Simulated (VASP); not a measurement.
# ScBPt3 (Pm-3m) in VASP: single point with PBE

Aim: the single point of ScBPt3 with PBE.

Everything below comes from runs of VASP 6.6.1. Logs are shortened: lines on timing, memory, paths and dates and some standing lists are left out, and cuts for length are marked.

### 1 The cell of the first run

The structure is cubic, space group Pm-3m (No. 221). Conventional cell: a = 4.223 Å, b = 4.223 Å, c = 4.223 Å, α = 90.00°, β = 90.00°, γ = 90.00°. Sc (site symmetry m-3m) has 12 Pt at 2.99 Å and 8 B at 3.66 Å within 3.9 Å. Within 2.8 Å of B (site symmetry m-3m) lie 6 Pt at 2.11 Å. Pt (site symmetry 4/mmm) has 2 B at 2.11 Å within 2.8 Å.

### 2 Single point, PBE (strained)

INCAR

```
SYSTEM = ScBPt3
PREC = Accurate ; ENCUT = 500
EDIFF = 1E-6 ; ISMEAR = 0
SIGMA = 0.1 ; LREAL = .FALSE.
LASPH = .TRUE. ; NELM = 120
ALGO = Normal ; ISIF = 2
LWAVE = .FALSE. ; LCHARG = .FALSE.
GGA = PE ; NBANDS = 30
GGA_COMPAT = .FALSE.
```

KPOINTS

```
Automatic mesh
0
G
  8 8 8
  0 0 0
```

POSCAR

```
ScBPt3
1.0
    4.2231572726      0.0000000000      0.0000000000
    0.0000000000      4.2231572726      0.0000000000
    0.0000000000      0.0000000000      4.2231572726
Sc B Pt
1 1 3
Direct
    0.0000000000      0.0000000000      0.0000000000
    0.5000000000      0.5000000000      0.5000000000
    0.0000000000      0.5000000000      0.5000000000
    0.5000000000      0.5000000000      0.0000000000
    0.5000000000      0.0000000000      0.5000000000
```

Potentials or basis: VASP PAW PBE potentials, release 64 (Sc_sv, B, Pt).

Command:

```bash
cat potpaw_PBE.64/Sc_sv/POTCAR potpaw_PBE.64/B/POTCAR potpaw_PBE.64/Pt/POTCAR > POTCAR
mpirun -np 1 vasp_std > vasp.out
```

OUTCAR:

```text
SYSTEM = ScBPt3
   PREC = Accurate
   ENCUT = 500
   EDIFF = 1E-6
   ISMEAR = 0
   LREAL = .FALSE.
   LASPH = .TRUE.
   NELM = 120
   ISIF = 2
   GGA = PE

 ion  position               nearest neighbor table
   1  0.000  0.000  0.000-   3 2.99   4 2.99   5 2.99   3 2.99   5 2.99   3 2.99   4 2.99   3 2.99
                             4 2.99   5 2.99   5 2.99   4 2.99
   2  0.500  0.500  0.500-   3 2.11   4 2.11   5 2.11   4 2.11   5 2.11   3 2.11
   3  0.000  0.500  0.500-   2 2.11   2 2.11   4 2.99   5 2.99   1 2.99   4 2.99   1 2.99   5 2.99
                             1 2.99   1 2.99   4 2.99   5 2.99   4 2.99   5 2.99
   4  0.500  0.500  0.000-   2 2.11   2 2.11   3 2.99   5 2.99   1 2.99   3 2.99   5 2.99   1 2.99
                             5 2.99   5 2.99   1 2.99   3 2.99   3 2.99   1 2.99
   5  0.500  0.000  0.500-   2 2.11   2 2.11   3 2.99   4 2.99   1 2.99   4 2.99   1 2.99   3 2.99
                             4 2.99   4 2.99   1 2.99   3 2.99   1 2.99   3 2.99

  LATTYP: Found a simple cubic cell.
 ALAT       =     4.2231572726

  Lattice vectors:

 A1 = (   4.2231572726,   0.0000000000,   0.0000000000)
 A2 = (   0.0000000000,   4.2231572726,   0.0000000000)
 A3 = (   0.0000000000,   0.0000000000,   4.2231572726)

Analysis of symmetry for initial positions (statically):
=====================================================================
 Subroutine PRICEL returns:
 Original cell was already a primitive cell.

 Routine SETGRP: Setting up the symmetry group for a
 simple cubic supercell.

 Subroutine GETGRP returns: Found 48 space group operations
 (whereof 48 operations were pure point group operations)
 out of a pool of 48 trial point group operations.

The static configuration has the point symmetry O_h .

Analysis of symmetry for dynamics (positions and initial velocities):
=====================================================================
 Subroutine PRICEL returns:
 Original cell was already a primitive cell.

 Routine SETGRP: Setting up the symmetry group for a
 simple cubic supercell.

 Subroutine GETGRP returns: Found 48 space group operations
 (whereof 48 operations were pure point group operations)
 out of a pool of 48 trial point group operations.

The dynamic configuration has the point symmetry O_h .

 Subroutine INISYM returns: Found 48 space group operations
 (whereof 48 operations are pure point group operations),
 and found     1 'primitive' translations

----------------------------------------------------------------------------------------

                                     Primitive cell

  volume of cell :      75.3203

  direct lattice vectors                    reciprocal lattice vectors
     4.223157273  0.000000000  0.000000000     0.236789666  0.000000000  0.000000000
     0.000000000  4.223157273  0.000000000     0.000000000  0.236789666  0.000000000
     0.000000000  0.000000000  4.223157273     0.000000000  0.000000000  0.236789666

  length of vectors
     4.223157273  4.223157273  4.223157273     0.236789666  0.236789666  0.236789666

  position of ions in fractional coordinates (direct lattice)
     0.000000000  0.000000000  0.000000000
     0.500000000  0.500000000  0.500000000
     0.000000000  0.500000000  0.500000000
     0.500000000  0.500000000  0.000000000
     0.500000000  0.000000000  0.500000000

  ion indices of the primitive-cell ions
   primitive index   ion index
                 1           1
                 2           2
                 3           3
                 4           4
                 5           5

----------------------------------------------------------------------------------------

 KPOINTS: Automatic mesh

Automatic generation of k-mesh.
 Grid dimensions read from file:
 generate k-points for:    8    8    8

 Generating k-lattice:

  Cartesian coordinates                     Fractional coordinates (reciprocal lattice)
     0.029598708  0.000000000  0.000000000     0.125000000  0.000000000  0.000000000
     0.000000000  0.029598708  0.000000000     0.000000000  0.125000000  0.000000000
     0.000000000  0.000000000  0.029598708     0.000000000  0.000000000  0.125000000

  Length of vectors
     0.029598708  0.029598708  0.029598708

  Shift w.r.t. Gamma in fractional coordinates (k-lattice)
     0.000000000  0.000000000  0.000000000

 Subroutine IBZKPT returns following result:
 ===========================================

 Found     35 irreducible k-points:

 Following reciprocal coordinates:
            Coordinates               Weight
  0.000000  0.000000  0.000000      1.000000
  0.125000  0.000000  0.000000      6.000000
  0.250000  0.000000  0.000000      6.000000
  0.375000  0.000000  0.000000      6.000000
  0.500000  0.000000  0.000000      3.000000
  0.125000  0.125000  0.000000     12.000000
[... 16 lines left out ...]
  0.375000  0.375000  0.125000     24.000000
  0.500000  0.375000  0.125000     24.000000
 [... further k-points ...]
   k-points           NKPTS =     35   k-points in BZ     NKDIM =     35   number of bands    NBANDS=     30
   number of dos      NEDOS =    301   number of ions     NIONS =      5
   total plane-waves  NPLWV =  32768
   dimension x,y,z NGX =    32 NGY =   32 NGZ =   32
   dimension x,y,z NGXF=    64 NGYF=   64 NGZF=   64
   ions per type =               1   1   3
   NGX,Y,Z   is equivalent  to a cutoff of  12.60, 12.60, 12.60 a.u.
   NGXF,Y,Z  is equivalent  to a cutoff of  25.19, 25.19, 25.19 a.u.
 SYSTEM =  ScBPt3
   PREC   = accura    normal or accurate (medium, high low for compatibility)
   ISTART =      0    job   : 0-new  1-cont  2-samecut
   ICHARG =      2    charge: 1-file 2-atom 10-const
   ISPIN  =      1    spin polarized calculation?
   LNONCOLLINEAR =      F non collinear calculations
   LSORBIT =      F    spin-orbit coupling
   LASPH  =      T    aspherical Exc in radial PAW
   ENCUT  =  500.0 eV  36.75 Ry    6.06 a.u.   7.70  7.70  7.70*2*pi/ulx,y,z
   NELM   =    120;   NELMIN=  2; NELMDL= -5     # of ELM steps
   EDIFF  = 0.1E-05   stopping-criterion for ELM
   LREAL  =      F    real-space projection
   EDIFFG = 0.1E-04   stopping-criterion for IOM
   NSW    =      0    number of steps for IOM
   IBRION =     -1    ionic relax: 0-MD 1-quasi-New 2-CG
   NFREE  =      0    steps in history (QN), initial steepest desc. (CG)
   ISIF   =      2    stress and relaxation
   ISYM   =      2    0-nonsym 1-usesym 2-fastsym
   POTIM  = 0.5000    time-step for ionic-motion
   TEBEG  =    0.0;   TEEND  =   0.0 temperature during run
   PSTRESS=    0.0 pullay stress
   NELECT =      44.0000    total number of electrons
   NUPDOWN=      -1.0000    fix difference up-down
   EMIN   =  10.00;   EMAX   =-10.00  energy-range for DOS
   EFERMI =   0.00;   METHOD = LEGACY
   ISMEAR =     0;   SIGMA  =   0.10  broadening in eV -4-tet -1-fermi 0-gaus
   EFERMI_NEDOS =   21; number of points for ismear=-14 and -15
   IALGO  =     38    algorithm
   IMIX   =      4    mixing-type and parameters
     AMIX     =   0.40;   BMIX     =  1.00
     AMIX_MAG =   1.60;   BMIX_MAG =  1.00
  volume/ion in A,a.u.               =      15.06       101.66
  Fermi-wavevector in a.u.,A,eV,Ry     =   1.368533  2.586152 25.482098  1.872881
  Thomas-Fermi vector in A             =   2.494488
   LORBIT       =      0    0 simple, 1 ext, 2 COOP (PROOUT), +10 PAW based schemes
   GGA     = PE    functional components
   LHFCALC =     F    Hartree Fock is set to
   AEXX    =    0.0000 exact exchange contribution
   IVDW    =     0    specifies the selected vdW correction
   LEPSILON=     F    determine dielectric tensor
   LRPA    =     F    only Hartree local field effects (RPA)
 non-spin polarized calculation
 Gauss-broadening in eV      SIGMA  =   0.10
  energy-cutoff  :      500.00
  volume of cell :       75.32
 maximum number of plane-waves:      1936
 NGX is ok and might be reduce to    32

 number of electron      44.0000009 magnetization

 Free energy of the ion-electron system (eV)
  ---------------------------------------------------
  ext. energy  EPLUGINS =         0.00000000
  ---------------------------------------------------
  free energy    TOTEN  =       -34.42537608 eV

  energy without entropy =      -34.41470618  energy(sigma->0) =      -34.42004113

 E-fermi :   9.1599     XC(G=0): -12.3134

 val. band max:        9.1482023254   @ k =   0.2500   0.2500   0.2500
 cond. band min:       9.2900916263   @ k =   0.3750   0.1250   0.1250
 fundamental gap:      0.1418893009
 Fermi energy:         9.1599103963

 k-point     1 :       0.0000    0.0000    0.0000
  band No.  band energies     occupation
      1     -41.6103      2.00000
      2     -20.1879      2.00000
      3     -20.1879      2.00000
      4     -20.1879      2.00000
      5      -3.1528      2.00000
      6       1.8634      2.00000
[... 22 lines left out ...]
     29      14.1553      0.00000
     30      14.1553      0.00000

 k-point     2 :       0.1250    0.0000    0.0000
  band No.  band energies     occupation
      1     -41.6102      2.00000
      2     -20.1909      2.00000
      3     -20.1882      2.00000
      4     -20.1882      2.00000
      5      -3.0243      2.00000
      6       1.9884      2.00000
[... 22 lines left out ...]
     29      13.7400      0.00000
     30      14.1588      0.00000

 k-point     3 :       0.2500    0.0000    0.0000
  band No.  band energies     occupation
      1     -41.6098      2.00000
      2     -20.1981      2.00000
      3     -20.1889      2.00000
      4     -20.1889      2.00000
      5      -2.6675      2.00000
      6       2.3167      2.00000
[... 22 lines left out ...]
     29      13.4415      0.00000
     30      13.8821      0.00000

 k-point     4 :       0.3750    0.0000    0.0000
  band No.  band energies     occupation
      1     -41.6095      2.00000
      2     -20.2052      2.00000
      3     -20.1896      2.00000
      4     -20.1896      2.00000
      5      -2.2044      2.00000
      6       2.2246      2.00000
[... 22 lines left out ...]
     29      12.8940      0.00000
     30      14.3866      0.00000

 k-point     5 :       0.5000    0.0000    0.0000
  band No.  band energies     occupation
      1     -41.6094      2.00000
      2     -20.2082      2.00000
      3     -20.1899      2.00000
      4     -20.1899      2.00000
      5      -1.9553      2.00000
      6       1.8035      2.00000
[... 22 lines left out ...]
     29      12.7047      0.00000
     30      14.7711      0.00000
[... 526 lines left out ...]
     29      12.8776      0.00000
     30      14.6403      0.00000

 k-point    22 :       0.5000    0.2500    0.1250
  band No.  band energies     occupation
      1     -41.6090      2.00000
      2     -20.2052      2.00000
      3     -20.1968      2.00000
      4     -20.1920      2.00000
      5      -1.3320      2.00000
      6       1.4253      2.00000
[... 22 lines left out ...]
     29      12.8291      0.00000
     30      14.6805      0.00000

 k-point    23 :       0.3750    0.3750    0.1250
  band No.  band energies     occupation
      1     -41.6089      2.00000
      2     -20.2024      2.00000
      3     -20.2007      2.00000
      4     -20.1923      2.00000
      5      -1.1037      2.00000
      6       1.5866      2.00000
[... 22 lines left out ...]
     29      12.2635      0.00000
     30      14.9823      0.00000

 k-point    24 :       0.5000    0.3750    0.1250
  band No.  band energies     occupation
      1     -41.6089      2.00000
      2     -20.2035      2.00000
      3     -20.2010      2.00000
      4     -20.1925      2.00000
      5      -0.7982      2.00000
      6       1.2505      2.00000
[... 22 lines left out ...]
     29      12.1734      0.00000
     30      15.0427      0.00000

 [... further k-points ...]

------------------------ aborting loop because EDIFF is reached ----------------------------------------

  FORCE on cell =-STRESS in cart. coord.  units (eV):
  Direction    XX          YY          ZZ          XY          YZ          ZX
  --------------------------------------------------------------------------------------
  -------------------------------------------------------------------------------------
  Total        2.0736870      2.0736870      2.0736870     -0.0000000      0.0000000     -0.0000000
  in kB       44.1105038     44.1105038     44.1105038     -0.0000000      0.0000000     -0.0000000
  external PRESSURE =      44.1105038 kB  Pullay stress =       0.0000000 kB

 VOLUME and BASIS-vectors are now :
 -----------------------------------------------------------------------------
  energy-cutoff  :      500.00
  volume of cell :       75.32
      direct lattice vectors                 reciprocal lattice vectors
     4.223157273  0.000000000  0.000000000     0.236789666  0.000000000  0.000000000
     0.000000000  4.223157273  0.000000000     0.000000000  0.236789666  0.000000000
     0.000000000  0.000000000  4.223157273     0.000000000  0.000000000  0.236789666

 POSITION                                       TOTAL-FORCE (eV/Angst)
 -----------------------------------------------------------------------------------
      0.00000      0.00000      0.00000         0.000000      0.000000      0.000000
      2.11158      2.11158      2.11158         0.000000      0.000000      0.000000
      0.00000      2.11158      2.11158         0.000000      0.000000      0.000000
      2.11158      2.11158      0.00000         0.000000      0.000000      0.000000
      2.11158      0.00000      2.11158         0.000000      0.000000      0.000000
 -----------------------------------------------------------------------------------
    total drift:                                0.000000     -0.000000     -0.000000

  FREE ENERGIE OF THE ION-ELECTRON SYSTEM (eV)
  ---------------------------------------------------
  free  energy   TOTEN  =       -34.4253760787 eV

  energy  without entropy=      -34.4147061801  energy(sigma->0) =      -34.42004113
```

It took 44 s on 1 thread of Intel Xeon 8481C, shared host; peak memory 0.22 GiB.

What came out:

* Free energy: -34.4254 eV
* Pressure: 4.4 GPa
* Band gap on the k mesh: zero (bands 22 and 23 overlap by 1.32 eV)

Caveat: the cell differs from its parent crystal (strained); the cell stands under pressure; spin-orbit coupling is left out, which moves the levels of the heavy elements.

The gap in the log of VASP goes by the Fermi energy; the results here count the filled bands.